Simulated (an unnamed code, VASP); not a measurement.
**One calculation of Mg2CdO3, two programs**

```
Mg Cd O
1.0
     2.72572   -4.71146   -0.00119
     2.72572    4.71146   -0.00119
    -1.82359    0.00000    5.14700
Mg Cd O
4 2 6
Direct
  0.00000 0.00000 0.50000
  0.33468 0.66532 0.50000
  0.66532 0.33468 0.50000
  0.50000 0.50000 0.00000
  0.83252 0.16748 0.00000
  0.16748 0.83252 0.00000
  0.40842 0.09267 0.72508
  0.90733 0.59158 0.27492
  0.09267 0.40842 0.72508
  0.59158 0.90733 0.27492
  0.72418 0.72418 0.73841
  0.27582 0.27582 0.26159
```

Alike in both runs: functional PBE; k mesh 6 × 6 × 6; occupations gaussian, width 0.02 eV; no spin polarisation.

The unnamed code relaxed the structure, and its values are those at the end. VASP's run is a single point on that final structure, the one shown.

```csv
,VASP,unnamed code
version,VASP 6.6.1,unnamed code
potentials or method,"VASP PAW PBE potentials, release 64 (Mg, Cd, O)","scalar-relativistic, plane waves, PAW"
plane-wave cutoff (eV),520,420
valence electrons in the cell,68,116
```

```tsv
	VASP	unnamed code	unnamed code less VASP
gap on the k mesh at the Fermi level (eV)	1.87	1.89	+0.022
least direct gap on the mesh (eV)	2.29	2.31	+0.018
pressure (GPa)	0.2	0.0	-0.21
rms of the force components (eV/Å)	0.037	0.001	-0.0362
```

VASP's potentials hold 68 valence electrons a cell and the unnamed code's 116, so a difference there can come from the potentials and not from the codes.

Time and hardware:

- unnamed code: 176 s of wall time on 1 thread of an Arm Neoverse V2, started by `dft run input.yaml --threads 1 --pin off --max-ram 2560MiB --backend cpu --events-out ev --progress --plain --runs-dir out`.

Each run was timed once on a host shared with other jobs, which can slow it. The unnamed code's time covers its whole relaxation, of 5 steps. The unnamed code was a development build.
